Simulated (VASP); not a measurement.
# LaNiF6 (R-3m) in VASP: single point with r2SCAN

Aim: the single point of LaNiF6 with r2SCAN.

Program: VASP 6.6.1. These are calculated values, not measurements. Logs are shortened: lines on timing, memory, paths and dates and some standing lists are left out, and cuts for length are marked.

## (1) The cell of the first run

It takes space group R-3m (No. 166, trigonal). The conventional cell has a = 7.146 Å, b = 7.146 Å, c = 6.724 Å, α = 90.00°, β = 90.00°, γ = 120.00°. Within 3.5 Å of La (site symmetry -3m) lie 12 F at 2.64 to 2.75 Å and 2 Ni at 3.36 Å. Ni (site symmetry -3m) has 6 F at 1.82 Å within 2.4 Å. Within 2.4 Å of F (site symmetry m) lie 1 Ni at 1.82 Å.

## (2) Single point, r2SCAN

POSCAR

```
LaNiF6
1.0
    3.5732410000      2.0630140000      2.2414030000
   -3.5732410000      2.0630140000      2.2414030000
    0.0000000000     -4.1260270000      2.2414030000
La Ni F
1 1 6
Direct
    0.5000000000      0.5000000000      0.5000000000
    0.0000000000      0.0000000000      0.0000000000
    0.2760000000      0.9160000000      0.2760000000
    0.2760000000      0.2760000000      0.9160000000
    0.9160000000      0.2760000000      0.2760000000
    0.7240000000      0.0840000000      0.7240000000
    0.0840000000      0.7240000000      0.7240000000
    0.7240000000      0.7240000000      0.0840000000
```

INCAR.step1

```
PREC = Accurate
ENCUT = 770
ISMEAR = -5
SIGMA = 0.1
LREAL = F
LASPH = T
NELM = 200
NBANDS = 46
GGA = PE
ALGO = Normal
EDIFF = 1E-5
LWAVE = T
LCHARG = F
GGA_COMPAT = F
LMAXMIX = 6
```

INCAR.step2

```
PREC = Accurate
ENCUT = 770
EDIFF = 1E-6
ISMEAR = -5
SIGMA = 0.1
LREAL = F
LASPH = T
NELM = 200
ALGO = Normal
ISIF = 2
LWAVE = F
LCHARG = T
METAGGA = R2SCAN
LMIXTAU = T
LELF = T
LVHAR = T
NBANDS = 46
ISTART = 1
GGA_COMPAT = F
LMAXMIX = 6
```

KPOINTS

```
Automatic mesh
0
Gamma
  4 4 4
```

Potentials or basis: VASP PAW PBE potentials, release 64 (La, Ni_sv_GW, F).

On the command line:

```
cat potpaw_PBE.64/La/POTCAR potpaw_PBE.64/Ni_sv_GW/POTCAR potpaw_PBE.64/F/POTCAR > POTCAR
cp INCAR.step1 INCAR
mpirun -np 1 vasp_std > vasp.out
cp INCAR.step2 INCAR
mpirun -np 1 vasp_std > vasp.out
```

OUTCAR:

```text
PREC = Accurate
   ENCUT = 770
   EDIFF = 1E-6
   ISMEAR = -5
   LREAL = F
   LASPH = T
   NELM = 200
   ISIF = 2
   METAGGA = R2SCAN
   ISTART = 1

 ion  position               nearest neighbor table
   1  0.500  0.500  0.500-   3 2.64   5 2.64   6 2.64   7 2.64   4 2.64   8 2.64   7 2.75   6 2.75
                             3 2.75   5 2.75   8 2.75   4 2.75
   2  0.000  0.000  0.000-   3 1.82   5 1.82   6 1.82   7 1.82   4 1.82   8 1.82
   3  0.276  0.916  0.276-   2 1.82   1 2.64   1 2.75
   4  0.276  0.276  0.916-   2 1.82   1 2.64   1 2.75
   5  0.916  0.276  0.276-   2 1.82   1 2.64   1 2.75
   6  0.724  0.084  0.724-   2 1.82   1 2.64   1 2.75
   7  0.084  0.724  0.724-   2 1.82   1 2.64   1 2.75
   8  0.724  0.724  0.084-   2 1.82   1 2.64   1 2.75

  LATTYP: Found a trigonal (rhomboedric) cell.
 ALAT       =     4.6955261065
 COS(alpha) =    -0.1582067554

  Lattice vectors:

 A1 = (   3.5732410000,   2.0630140000,   2.2414030000)
 A2 = (  -3.5732410000,   2.0630140000,   2.2414030000)
 A3 = (   0.0000000000,  -4.1260270000,   2.2414030000)

Analysis of symmetry for initial positions (statically):
=====================================================================
 Subroutine PRICEL returns:
 Original cell was already a primitive cell.

 Routine SETGRP: Setting up the symmetry group for a
 trigonal (rhombohedral) supercell.

 Subroutine GETGRP returns: Found 12 space group operations
 (whereof 12 operations were pure point group operations)
 out of a pool of 12 trial point group operations.

The static configuration has the point symmetry D_3d.

Analysis of symmetry for dynamics (positions and initial velocities):
=====================================================================
 Subroutine PRICEL returns:
 Original cell was already a primitive cell.

 Routine SETGRP: Setting up the symmetry group for a
 trigonal (rhombohedral) supercell.

 Subroutine GETGRP returns: Found 12 space group operations
 (whereof 12 operations were pure point group operations)
 out of a pool of 12 trial point group operations.

The dynamic configuration has the point symmetry D_3d.

 Subroutine INISYM returns: Found 12 space group operations
 (whereof 12 operations are pure point group operations),
 and found     1 'primitive' translations

----------------------------------------------------------------------------------------

                                     Primitive cell

  volume of cell :      99.1370

  direct lattice vectors                    reciprocal lattice vectors
     3.573241000  2.063014000  2.241403000     0.139928989  0.080787961  0.148716365
    -3.573241000  2.063014000  2.241403000    -0.139928989  0.080787961  0.148716365
     0.000000000 -4.126027000  2.241403000     0.000000000 -0.161575921  0.148716401

  length of vectors
     4.695526106  4.695526106  4.695528321     0.219598210  0.219598210  0.219598147

  position of ions in fractional coordinates (direct lattice)
     0.500000000  0.500000000  0.500000000
     0.000000000  0.000000000  0.000000000
     0.276000000  0.916000000  0.276000000
     0.276000000  0.276000000  0.916000000
     0.916000000  0.276000000  0.276000000
     0.724000000  0.084000000  0.724000000
     0.084000000  0.724000000  0.724000000
     0.724000000  0.724000000  0.084000000

  ion indices of the primitive-cell ions
   primitive index   ion index
                 1           1
                 2           2
                 3           3
                 4           4
                 5           5
                 6           6
                 7           7
                 8           8

----------------------------------------------------------------------------------------

 KPOINTS: Automatic mesh

Automatic generation of k-mesh.
 Grid dimensions read from file:
 generate k-points for:    4    4    4

 Generating k-lattice:

  Cartesian coordinates                     Fractional coordinates (reciprocal lattice)
     0.034982247  0.020196990  0.037179091     0.250000000 -0.000000000  0.000000000
    -0.034982247  0.020196990  0.037179091    -0.000000000  0.250000000  0.000000000
     0.000000000 -0.040393980  0.037179100     0.000000000  0.000000000  0.250000000

  Length of vectors
     0.054899552  0.054899552  0.054899537

  Shift w.r.t. Gamma in fractional coordinates (k-lattice)
     0.000000000  0.000000000  0.000000000

 TETIRR: Found     78 inequivalent tetrahedra from      384

 Subroutine IBZKPT returns following result:
 ===========================================

 Found     13 irreducible k-points:

 Following reciprocal coordinates:
            Coordinates               Weight
  0.000000  0.000000  0.000000      1.000000
  0.250000  0.000000  0.000000      6.000000
  0.500000  0.000000  0.000000      3.000000
  0.250000  0.250000  0.000000      6.000000
  0.500000  0.250000 -0.000000     12.000000
 -0.250000  0.250000  0.000000      6.000000
  0.500000  0.500000  0.000000      3.000000
  0.250000  0.250000  0.250000      2.000000
  0.500000  0.250000  0.250000      6.000000
 -0.250000  0.250000  0.250000      6.000000
  0.500000  0.500000  0.250000      6.000000
 -0.250000  0.500000  0.250000      6.000000
  0.500000  0.500000  0.500000      1.000000
   k-points           NKPTS =     13   k-points in BZ     NKDIM =     13   number of bands    NBANDS=     46
   number of dos      NEDOS =    301   number of ions     NIONS =      8
   total plane-waves  NPLWV =  74088
   dimension x,y,z NGX =    42 NGY =   42 NGZ =   42
   dimension x,y,z NGXF=    84 NGYF=   84 NGZF=   84
   ions per type =               1   1   6
   NGX,Y,Z   is equivalent  to a cutoff of  14.87, 14.87, 14.87 a.u.
   NGXF,Y,Z  is equivalent  to a cutoff of  29.74, 29.74, 29.74 a.u.
 SYSTEM =  unknown system
   PREC   = accura    normal or accurate (medium, high low for compatibility)
   ISTART =      1    job   : 0-new  1-cont  2-samecut
   ICHARG =      0    charge: 1-file 2-atom 10-const
   ISPIN  =      1    spin polarized calculation?
   LNONCOLLINEAR =      F non collinear calculations
   LSORBIT =      F    spin-orbit coupling
   LASPH  =      T    aspherical Exc in radial PAW
   ENCUT  =  770.0 eV  56.59 Ry    7.52 a.u.  10.62 10.62 10.62*2*pi/ulx,y,z
   NELM   =    200;   NELMIN=  2; NELMDL=  0     # of ELM steps
   EDIFF  = 0.1E-05   stopping-criterion for ELM
   LREAL  =      F    real-space projection
   EDIFFG = 0.1E-04   stopping-criterion for IOM
   NSW    =      0    number of steps for IOM
   IBRION =     -1    ionic relax: 0-MD 1-quasi-New 2-CG
   NFREE  =      0    steps in history (QN), initial steepest desc. (CG)
   ISIF   =      2    stress and relaxation
   ISYM   =      2    0-nonsym 1-usesym 2-fastsym
   POTIM  = 0.5000    time-step for ionic-motion
   TEBEG  =    0.0;   TEEND  =   0.0 temperature during run
   PSTRESS=    0.0 pullay stress
   NELECT =      71.0000    total number of electrons
   NUPDOWN=      -1.0000    fix difference up-down
   EMIN   =  10.00;   EMAX   =-10.00  energy-range for DOS
   EFERMI =   0.00;   METHOD = LEGACY
   ISMEAR =    -5;   SIGMA  =   0.10  broadening in eV -4-tet -1-fermi 0-gaus
   EFERMI_NEDOS =   21; number of points for ismear=-14 and -15
   IALGO  =     38    algorithm
   IMIX   =      4    mixing-type and parameters
     AMIX     =   0.40;   BMIX     =  1.00
     AMIX_MAG =   1.60;   BMIX_MAG =  1.00
  volume/ion in A,a.u.               =      12.39        83.63
  Fermi-wavevector in a.u.,A,eV,Ry     =   1.464701  2.767884 29.189259  2.145350
  Thomas-Fermi vector in A             =   2.580646
   LORBIT       =      0    0 simple, 1 ext, 2 COOP (PROOUT), +10 PAW based schemes
   METAGGA = R2SCAN    functional components
   LHFCALC =     F    Hartree Fock is set to
   AEXX    =    0.0000 exact exchange contribution
   IVDW    =     0    specifies the selected vdW correction
   LEPSILON=     F    determine dielectric tensor
   LRPA    =     F    only Hartree local field effects (RPA)
 non-spin polarized calculation
 Fermi weights with tetrahedron method with Bloechl corrections
  energy-cutoff  :      770.00
  volume of cell :       99.14
 maximum number of plane-waves:      4826
   NGX = 21   NGY = 21   NGZ = 21

 number of electron      71.0000010 magnetization

 Free energy of the ion-electron system (eV)
  ---------------------------------------------------
  ext. energy  EPLUGINS =         0.00000000
  ---------------------------------------------------
  free energy    TOTEN  =       -85.67634631 eV

  energy without entropy =      -85.67634631  energy(sigma->0) =      -85.67634631

 E-fermi :   3.8636     XC(G=0): -10.9702

 val. band max:        3.8549356753   @ k =  -0.2500   0.5000   0.2500
 cond. band min:       3.8540140357   @ k =   0.5000   0.5000   0.5000
 fundamental gap:     -0.0009216397
 Fermi energy:         3.8636094343

 k-point     1 :       0.0000    0.0000    0.0000
  band No.  band energies     occupation
      1    -104.9405      2.00000
      2     -63.8654      2.00000
      3     -63.8419      2.00000
      4     -63.8419      2.00000
      5     -30.1114      2.00000
      6     -21.6213      2.00000
[... 38 lines left out ...]
     45       9.3221      0.00000
     46       9.4298      0.00000

 k-point     2 :       0.2500    0.0000    0.0000
  band No.  band energies     occupation
      1    -104.9406      2.00000
      2     -63.8655      2.00000
      3     -63.8419      2.00000
      4     -63.8419      2.00000
      5     -30.1047      2.00000
      6     -21.5990      2.00000
[... 38 lines left out ...]
     45       8.8866      0.00000
     46       9.2756      0.00000

 k-point     3 :       0.5000    0.0000    0.0000
  band No.  band energies     occupation
      1    -104.9405      2.00000
      2     -63.8654      2.00000
      3     -63.8419      2.00000
      4     -63.8419      2.00000
      5     -30.0980      2.00000
      6     -21.5755      2.00000
[... 38 lines left out ...]
     45       8.3722      0.00000
     46       9.1648      0.00000

 k-point     4 :       0.2500    0.2500    0.0000
  band No.  band energies     occupation
      1    -104.9406      2.00000
      2     -63.8655      2.00000
      3     -63.8419      2.00000
      4     -63.8419      2.00000
      5     -30.0981      2.00000
      6     -21.5447      2.00000
[... 381 lines left out ...]
     45       8.3498      0.00000
     46       8.4647      0.00000

 k-point    12 :      -0.2500    0.5000    0.2500
  band No.  band energies     occupation
      1    -104.9405      2.00000
      2     -63.8655      2.00000
      3     -63.8419      2.00000
      4     -63.8419      2.00000
      5     -30.0862      2.00000
      6     -21.4547      2.00000
[... 38 lines left out ...]
     45       8.4051      0.00000
     46       8.7547      0.00000

 k-point    13 :       0.5000    0.5000    0.5000
  band No.  band energies     occupation
      1    -104.9405      2.00000
      2     -63.8655      2.00000
      3     -63.8419      2.00000
      4     -63.8419      2.00000
      5     -30.0744      2.00000
      6     -21.3297      2.00000
[... 38 lines left out ...]
     45       8.3406      0.00000
     46       8.3406      0.00000

------------------------ aborting loop because EDIFF is reached ----------------------------------------

  FORCE on cell =-STRESS in cart. coord.  units (eV):
  Direction    XX          YY          ZZ          XY          YZ          ZX
  --------------------------------------------------------------------------------------
  -------------------------------------------------------------------------------------
  Total       -2.2890301     -2.2890346      0.0341727      0.0000000      0.0000000      0.0000000
  in kB      -36.9935900    -36.9936622      0.5522735      0.0000000      0.0000001      0.0000000
  external PRESSURE =     -24.4783263 kB  Pullay stress =       0.0000000 kB

 VOLUME and BASIS-vectors are now :
 -----------------------------------------------------------------------------
  energy-cutoff  :      770.00
  volume of cell :       99.14
      direct lattice vectors                 reciprocal lattice vectors
     3.573241000  2.063014000  2.241403000     0.139928989  0.080787961  0.148716365
    -3.573241000  2.063014000  2.241403000    -0.139928989  0.080787961  0.148716365
     0.000000000 -4.126027000  2.241403000     0.000000000 -0.161575921  0.148716401

 POSITION                                       TOTAL-FORCE (eV/Angst)
 -----------------------------------------------------------------------------------
      0.00000      0.00000      3.36210         0.000000     -0.000000     -0.000000
      0.00000      0.00000      0.00000        -0.000000     -0.000000     -0.000000
     -2.28687      1.32033      3.29038         0.458269     -0.264582      1.091794
      0.00000     -2.64066      3.29038         0.000000      0.529164      1.091794
      2.28687      1.32033      3.29038        -0.458269     -0.264582      1.091794
      2.28687     -1.32033      3.43383        -0.458269      0.264582     -1.091794
     -2.28687     -1.32033      3.43383         0.458269      0.264582     -1.091794
      0.00000      2.64066      3.43383         0.000000     -0.529164     -1.091794
 -----------------------------------------------------------------------------------
    total drift:                                0.000000      0.000000     -0.000000

  FREE ENERGIE OF THE ION-ELECTRON SYSTEM (eV)
  ---------------------------------------------------
  free  energy   TOTEN  =       -85.6763463115 eV

  energy  without entropy=      -85.6763463115  energy(sigma->0) =      -85.67634631
```

It took 19 min on 1 thread of AMD EPYC 7R13 (Zen 3), shared host; peak memory 0.35 GiB.

Results:

```
Free energy            : -85.6763 eV
Pressure               : -2.4 GPa
Largest force          : 1.213 eV/Å
Band gap on the k mesh : zero (an odd number of electrons rules out a gap without spin polarisation)
```

Forces in eV/Å, atoms in the order of the input:
```
La   0.000  0.000  0.000
Ni   0.000  0.000  0.000
F    0.458 -0.265  1.092
F    0.000  0.529  1.092
F   -0.458 -0.265  1.092
F   -0.458  0.265 -1.092
F    0.458  0.265 -1.092
F    0.000 -0.529 -1.092
```

Caveat: the PAW data sets were made with another functional, which shifts forces and pressure a little; spin-orbit coupling is left out, which moves the levels of the heavy elements; an odd number of electrons without spin polarisation forces a metal; a magnetic or distorted state may lie lower; the run has no spin polarisation; semilocal functionals often make such compounds metallic where correlation or magnetic order opens a gap, which also shifts bond lengths; tetrahedron occupations give inexact forces and stress in metals.
